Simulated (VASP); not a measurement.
# TiZn3 (Pm-3m) in VASP: notebook

Runs on TiZn3. Level: LDA. Tasks: vibrations by perturbation theory.

Everything below comes from runs of VASP 6.6.1. Logs are shortened: lines on timing, memory, paths and dates and some standing lists are left out, and cuts for length are marked.

### Step 1. The cell of the first run

Symmetry: Pm-3m, No. 221, cubic system. The conventional cell has a = 3.738 Å, b = 3.738 Å, c = 3.738 Å, α = 90.00°, β = 90.00°, γ = 90.00°. Ti (site symmetry m-3m) has 12 Zn at 2.64 Å within 3.5 Å. Within 3.5 Å of Zn (site symmetry 4/mmm) lie 4 Ti at 2.64 Å and 8 Zn at 2.64 Å.

### Step 2. Vibrations by perturbation theory, LDA

File INCAR:

```
ALGO = Normal ; EDIFF = 1E-8
ENCUT = 520 ; IBRION = 8
ISIF = 2 ; ISMEAR = -1
LASPH = True ; LCHARG = True
LREAL = False ; LWAVE = False
NBANDS = 32 ; NELM = 100
NSW = 1 ; PREC = Accurate
SIGMA = 0.15
```

File KPOINTS:

```
k-points
0
Gamma
  12 12 12
```

File POSCAR:

```
TiZn3
1.0
    3.7378026722      0.0000000000      0.0000000000
    0.0000000000      3.7378026722      0.0000000000
    0.0000000000      0.0000000000      3.7378026722
Ti Zn
1 3
Direct
    0.0000000000      0.0000000000      0.0000000000
    0.0000000000      0.5000000000      0.5000000000
    0.5000000000      0.0000000000      0.5000000000
    0.5000000000      0.5000000000      0.0000000000
```

Potentials or basis: VASP PAW LDA potentials, release 64 (Ti_sv, Zn).

Started as:

```
$ cat potpaw_LDA.64/Ti_sv/POTCAR potpaw_LDA.64/Zn/POTCAR > POTCAR
$ mpirun -np 1 vasp_std > vasp.out
```

OUTCAR:

```text
EDIFF = 1E-8
   ENCUT = 520
   IBRION = 8
   ISIF = 2
   ISMEAR = -1
   LASPH = True
   LREAL = False
   NELM = 100
   NSW = 1
   PREC = Accurate

 ion  position               nearest neighbor table
   1  0.000  0.000  0.000-   2 2.64   3 2.64   4 2.64   2 2.64   3 2.64   2 2.64   4 2.64   2 2.64
                             3 2.64   4 2.64   3 2.64   4 2.64
   2  0.000  0.500  0.500-   1 2.64   3 2.64   4 2.64   1 2.64   4 2.64   1 2.64   3 2.64   1 2.64
                             3 2.64   4 2.64   4 2.64   3 2.64
   3  0.500  0.000  0.500-   1 2.64   2 2.64   4 2.64   1 2.64   4 2.64   2 2.64   4 2.64   4 2.64
                             1 2.64   2 2.64   1 2.64   2 2.64
   4  0.500  0.500  0.000-   1 2.64   2 2.64   3 2.64   2 2.64   3 2.64   1 2.64   3 2.64   3 2.64
                             1 2.64   2 2.64   2 2.64   1 2.64

  LATTYP: Found a simple cubic cell.
 ALAT       =     3.7378026722

  Lattice vectors:

 A1 = (   3.7378026722,   0.0000000000,   0.0000000000)
 A2 = (   0.0000000000,   3.7378026722,   0.0000000000)
 A3 = (   0.0000000000,   0.0000000000,   3.7378026722)

Analysis of symmetry for initial positions (statically):
=====================================================================
 Subroutine PRICEL returns:
 Original cell was already a primitive cell.

 Routine SETGRP: Setting up the symmetry group for a
 simple cubic supercell.

 Subroutine GETGRP returns: Found 48 space group operations
 (whereof 48 operations were pure point group operations)
 out of a pool of 48 trial point group operations.

The static configuration has the point symmetry O_h .

Analysis of symmetry for dynamics (positions and initial velocities):
=====================================================================
 Subroutine PRICEL returns:
 Original cell was already a primitive cell.

 Routine SETGRP: Setting up the symmetry group for a
 simple cubic supercell.

 Subroutine GETGRP returns: Found 48 space group operations
 (whereof 48 operations were pure point group operations)
 out of a pool of 48 trial point group operations.

The dynamic configuration has the point symmetry O_h .

 Subroutine INISYM returns: Found 48 space group operations
 (whereof 48 operations are pure point group operations),
 and found     1 'primitive' translations

----------------------------------------------------------------------------------------

                                     Primitive cell

  volume of cell :      52.2215

  direct lattice vectors                    reciprocal lattice vectors
     3.737802672  0.000000000  0.000000000     0.267536863  0.000000000  0.000000000
     0.000000000  3.737802672  0.000000000     0.000000000  0.267536863  0.000000000
     0.000000000  0.000000000  3.737802672     0.000000000  0.000000000  0.267536863

  length of vectors
     3.737802672  3.737802672  3.737802672     0.267536863  0.267536863  0.267536863

  position of ions in fractional coordinates (direct lattice)
     0.000000000  0.000000000  0.000000000
     0.000000000  0.500000000  0.500000000
     0.500000000  0.000000000  0.500000000
[... 138 lines left out ...]
  band No.  band energies     occupation
      1     -50.4004      2.00000
      2     -27.0827      2.00000
      3     -27.0827      2.00000
      4     -27.0827      2.00000
      5      -4.8135      2.00000
      6      -2.8965      2.00000
[... 829 lines left out ...]
     31      13.2205      0.00000
     32      13.5286      0.00000

 [... further k-points ...]

------------------------ aborting loop because EDIFF is reached ----------------------------------------

  FORCE on cell =-STRESS in cart. coord.  units (eV):
  Direction    XX          YY          ZZ          XY          YZ          ZX
  --------------------------------------------------------------------------------------
  -------------------------------------------------------------------------------------
  Total        2.8738318      2.8738318      2.8738318     -0.0000000     -0.0000000      0.0000000
  in kB       88.1704004     88.1704004     88.1704004     -0.0000000     -0.0000000      0.0000000
  external PRESSURE =      88.1704004 kB  Pullay stress =       0.0000000 kB

 VOLUME and BASIS-vectors are now :
 -----------------------------------------------------------------------------
  energy-cutoff  :      520.00
  volume of cell :       52.22
      direct lattice vectors                 reciprocal lattice vectors
     3.737802672  0.000000000  0.000000000     0.267536863  0.000000000  0.000000000
     0.000000000  3.737802672  0.000000000     0.000000000  0.267536863  0.000000000
     0.000000000  0.000000000  3.737802672     0.000000000  0.000000000  0.267536863

 POSITION                                       TOTAL-FORCE (eV/Angst)
 -----------------------------------------------------------------------------------
      0.00000      0.00000      0.00000         0.000000      0.000000      0.000000
      0.00000      1.86890      1.86890         0.000000      0.000000      0.000000
      1.86890      0.00000      1.86890         0.000000      0.000000      0.000000
      1.86890      1.86890      0.00000         0.000000      0.000000      0.000000
 -----------------------------------------------------------------------------------
    total drift:                                0.000000      0.000000      0.000000

  FREE ENERGIE OF THE ION-ELECTRON SYSTEM (eV)
  ---------------------------------------------------
  free  energy   TOTEN  =       -15.1078401481 eV

  energy  without entropy=      -14.9164099904  energy(sigma->0) =      -15.01212507

[... ionic steps 2 to 3 ...]

--------------------------------------- Ionic step        4  -------------------------------------------

------------------------ aborting loop because EDIFF is reached ----------------------------------------

[... ionic steps 5 to 6 ...]

--------------------------------------- Ionic step        7  -------------------------------------------

------------------------ aborting loop because EDIFF is reached ----------------------------------------

--------------------------------------- Ionic step        8  -------------------------------------------

 Free energy of the ion-electron system (eV)
  ---------------------------------------------------
  ---------------------------------------------------
  free energy    TOTEN  =        -0.21140835 eV

  energy without entropy =       -0.21140834

------------------------ aborting loop because EDIFF is reached ----------------------------------------

 INTERNAL STRAIN TENSOR  FOR ION    2  DIRECTION 2   (eV/Angst):
 -----------------------------------------------------------------------------
     0.01581  0.00000  0.00000
     0.00000  0.00948  0.00000
     0.00000  0.00000 -0.02643

 INTERNAL STRAIN TENSOR FOR ION    4 for displacements in x,y,z  (eV/Angst):
          X           Y           Z          XY          YZ          ZX
  --------------------------------------------------------------------------------
  x     0.00000     0.00000     0.00000     0.00000     0.00000     0.00000
  y     0.00000     0.00000     0.00000     0.00000     0.00000     0.00000
  z     0.00000     0.00000     0.00000     0.00000     0.00000     0.00000

 SECOND DERIVATIVES (NOT SYMMETRIZED)
 ------------------------------------
               1X          1Y          1Z          2X          2Y          2Z          3X          3Y          3Z          4X          4Y          4Z
  1X   -11.904030   -0.000000    0.000000    0.739304   -0.000000    0.000000    5.582363    0.000000   -0.000000    5.582363   -0.000000    0.000000
  1Y    -0.000000  -11.904030   -0.000000    0.000000    5.582363   -0.000000   -0.000000    0.739304    0.000000   -0.000000    5.582363    0.000000
  1Z     0.000000    0.000000  -11.904030    0.000000   -0.000000    5.582363   -0.000000    0.000000    5.582363    0.000000    0.000000    0.739304
  2X     0.759254   -0.000000    0.000000   -5.440749    0.000000   -0.000000    2.340748   -0.000000    0.000000    2.340748   -0.000000   -0.000000
  2Y     0.000000    5.606553    0.000000    0.000000   -7.347774    0.000000    0.000000    2.339522    0.000000    0.000000   -0.598301    0.000000
  2Z     0.000000    0.000000    5.606553    0.000000    0.000000   -7.347774    0.000000    0.000000   -0.598301    0.000000    0.000000    2.339522
  3X     5.606553    0.000000    0.000000    2.339522    0.000000    0.000000   -7.347774    0.000000    0.000000   -0.598301    0.000000    0.000000
  3Y     0.000000    0.759254    0.000000    0.000000    2.340748    0.000000    0.000000   -5.440749    0.000000    0.000000    2.340748   -0.000000
  3Z     0.000000    0.000000    5.606553    0.000000    0.000000   -0.598301    0.000000    0.000000   -7.347774    0.000000    0.000000    2.339522
  4X     5.606553    0.000000    0.000000    2.339522    0.000000    0.000000   -0.598301    0.000000    0.000000   -7.347774    0.000000    0.000000
  4Y     0.000000    5.606553    0.000000    0.000000   -0.598301    0.000000    0.000000    2.339522    0.000000    0.000000   -7.347774    0.000000
  4Z     0.000000    0.000000    0.759254    0.000000    0.000000    2.340748    0.000000   -0.000000    2.340748    0.000000   -0.000000   -5.440749

 Eigenvectors and eigenvalues of the dynamical matrix
 ----------------------------------------------------

   1 f  =    9.131087 THz    57.372312 2PiTHz  304.580280 cm-1    37.763125 meV
             X         Y         Z           dx          dy          dz
      0.000000  0.000000  0.000000    -0.802884    0.197003   -0.095356
      0.000000  1.868901  1.868901    -0.062567   -0.092184    0.044620
      1.868901  0.000000  1.868901     0.375694    0.015352    0.044620
      1.868901  1.868901  0.000000     0.375694   -0.092184   -0.007431
[... 71 lines left out ...]
  12 f/i=    0.010648 THz     0.066904 2PiTHz    0.355183 cm-1     0.044037 meV
             X         Y         Z           dx          dy          dz
      0.000000  0.000000  0.000000    -0.011470   -0.020703   -0.443484
      0.000000  1.868901  1.868901    -0.013345   -0.024128   -0.516843
      1.868901  0.000000  1.868901    -0.013367   -0.024087   -0.516843
      1.868901  1.868901  0.000000    -0.013367   -0.024128   -0.515973

--------------------------------------------------------------------------------------------------------

 ELASTIC MODULI CONTR FROM IONIC RELAXATION (kBar)
 Direction    XX          YY          ZZ          XY          YZ          ZX
 --------------------------------------------------------------------------------
 XX           0.0000      0.0000      0.0000      0.0000      0.0000      0.0000
 YY           0.0000      0.0000      0.0000      0.0000      0.0000      0.0000
 ZZ           0.0000      0.0000      0.0000      0.0000      0.0000      0.0000
 XY           0.0000      0.0000      0.0000      0.0000      0.0000      0.0000
 YZ           0.0000      0.0000      0.0000      0.0000      0.0000      0.0000
 ZX           0.0000      0.0000      0.0000      0.0000      0.0000      0.0000
 --------------------------------------------------------------------------------
```

Run time: 46 min. Hardware: 1 thread of Oxide Virtual Turin-like, shared host; peak memory 1 GiB.

Results:

```yaml
Highest_phonon_frequency_at_Γ: 305 cm⁻¹
```

Phonon frequencies in cm⁻¹ (negative: imaginary):
```csv
q point,frequencies
"(0.000, 0.000, 0.000)",0 0 0 168 168 168 175 175 175 305 305 305
```

Caveat: the cell stands under pressure or tension, which shifts response properties.

[end of part 1 of 2]
